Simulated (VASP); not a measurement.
Input of a VASP 6.6.1 run:

INCAR

```
PREC = Accurate
ENCUT = 520
EDIFF = 1E-6
ISMEAR = 0
SIGMA = 0.05
LREAL = False
LASPH = True
NELM = 100
ALGO = Normal
ISIF = 2
LWAVE = False
LCHARG = False
GGA = PS
NBANDS = 23
```

Contents of KPOINTS:

```
regular mesh
0
Gamma
  10 10 10
```

Contents of POSCAR:

```
ThB
1.0
    1.8249918733     -6.4156205267      0.0000000000
    1.8249918733      6.4156205267      0.0000000000
    0.0000000000      0.0000000000      3.2148488482
Th B
2 2
Direct
    0.8732417963      0.1267582037      0.2500000000
    0.1267582037      0.8732417963      0.7500000000
    0.5273135963      0.4726864037      0.2500000000
    0.4726864037      0.5273135963      0.7500000000
```

Potentials or basis: VASP PAW PBE potentials, release 64 (Th, B).

Launch:

```console
$ cat potpaw_PBE.64/Th/POTCAR potpaw_PBE.64/B/POTCAR > POTCAR
$ mpirun -np 1 vasp_std > vasp.out
```

Estimate the band gap on the k mesh.

zero (bands 15 and 16 overlap by 2.15 eV).

What does it give for the pressure?

3.1 GPa.

Estimate the largest force.

0.026 eV/Å.

Forces on the atoms (eV/Å):
```
Th   0.000  0.026  0.000
Th   0.000 -0.026  0.000
B    0.000  0.009  0.000
B    0.000 -0.009  0.000
```

Caveat: the cell stands under pressure; the PAW data sets were made with another functional, which shifts forces and pressure a little; spin-orbit coupling is left out, which moves the levels of the heavy elements.

Cost: the PBEsol single point behind this (4 atoms in its input) took 8.3 min on one MPI rank of Intel Xeon Platinum 8488C (Sapphire Rapids). The host was shared with other jobs.
